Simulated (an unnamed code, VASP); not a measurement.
GaN in VASP and in the unnamed code

File INCAR:

```
SYSTEM = GaN
ALGO     = Normal         ! electronic algorithm
EDIFF    = 1E-7           ! SCF threshold, eV
EDIFFG   = -0.002         ! ionic threshold
ENCUT    = 520            ! plane-wave cutoff, eV
GGA_COMPAT= .FALSE.      
IBRION   = 2              ! ionic algorithm
ISIF     = 2              ! what is computed and relaxed
ISMEAR   = 0              ! smearing method
LASPH    = .TRUE.         ! aspherical terms in the spheres
LCHARG   = .FALSE.        ! write CHGCAR
LREAL    = .FALSE.        ! projectors in reciprocal space
LWAVE    = .FALSE.        ! write WAVECAR
NELM     = 120            ! most SCF steps
NELMIN   = 4            
NSW      = 60             ! ionic steps
PREC     = Accurate       ! precision mode
SIGMA    = 0.02           ! smearing width, eV
```

File KPOINTS:

```
k-points
0
G
  9 9 6
  0 0 0
```

File POSCAR:

```
GaN
1.0
    3.0760051598      0.0000000000      0.0000000000
   -1.5380025799      2.6638986105      0.0000000000
    0.0000000000      0.0000000000      5.1995827121
Ga N
2 2
Direct
    0.3333333333      0.6666666667      0.0032020175
    0.6666666667      0.3333333333      0.5032020175
    0.3333333333      0.6666666667      0.3737979825
    0.6666666667      0.3333333333      0.8737979825
```

Input for the unnamed code:

```yaml
crystal:
  lattice:
    - [3.0760051598, 0.0, 0.0]
    - [-1.5380025799, 2.6638986105, 0.0]
    - [0.0, 0.0, 5.1995827121]
  atoms:
    - { symbol: Ga, position: [0.3333333333, 0.6666666667, 0.0032020175] }
    - { symbol: Ga, position: [0.6666666667, 0.3333333333, 0.5032020175] }
    - { symbol: "N", position: [0.3333333333, 0.6666666667, 0.3737979825] }
    - { symbol: "N", position: [0.6666666667, 0.3333333333, 0.8737979825] }
basis:
  ecutwfc: 420
kpoints:
  mp_grid: { grid: [9, 9, 6] }
hamiltonian:
  xc: lda
  pseudopotentials: { kind: paw, paw: { folder: soft_1 } }
scf:
  occupations: { method: gaussian, width: 0.02 }
output:
  forces: true
  stress: true
  eigenvalues: true
relax:
  adjacent_minimum: "off"
  f_tol: 0.002
  max_steps: 40
```

Change from the starting cell: strained cell.

Alike in both runs: task relaxation of the atoms; functional LDA; k mesh 9 × 9 × 6; occupations gaussian, width 0.02 eV; no spin polarisation.

|  | VASP | unnamed code |
| --- | --- | --- |
| version | VASP 6.6.1 | unnamed code |
| potentials or method | VASP PAW LDA potentials, release 64 (Ga_d, N) | scalar-relativistic, plane waves, PAW |
| plane-wave cutoff (eV) | 520 | 420 |
| valence electrons in the cell | 36 | 36 |

|  | VASP | unnamed code | unnamed code less VASP |
| --- | --- | --- | --- |
| gap on the k mesh at the Fermi level, each at its own relaxed structure (eV) | 2.20 | 2.19 | -0.008 |

The unnamed code warns that its potentials were made for another functional, while VASP's fit it. LDA's correlation is that of Perdew and Zunger in VASP and of Perdew and Wang (1992) in the unnamed code. The unnamed code's warnings: stress scf threshold loose.

Cost of the runs:

- unnamed code: 3.2 s of wall time on 4 threads of an Intel Xeon Platinum 8488C (Sapphire Rapids), started by `dft run input.yaml --threads 4 --pin off --max-ram 10240MiB --backend cpu --events-out ev --progress --plain --runs-dir out`.

Each time is that of a single run on a host shared with other jobs, which can slow it. The unnamed code's time covers its whole relaxation, of 4 steps. The unnamed code was a development build. These times show the scale of the cost.
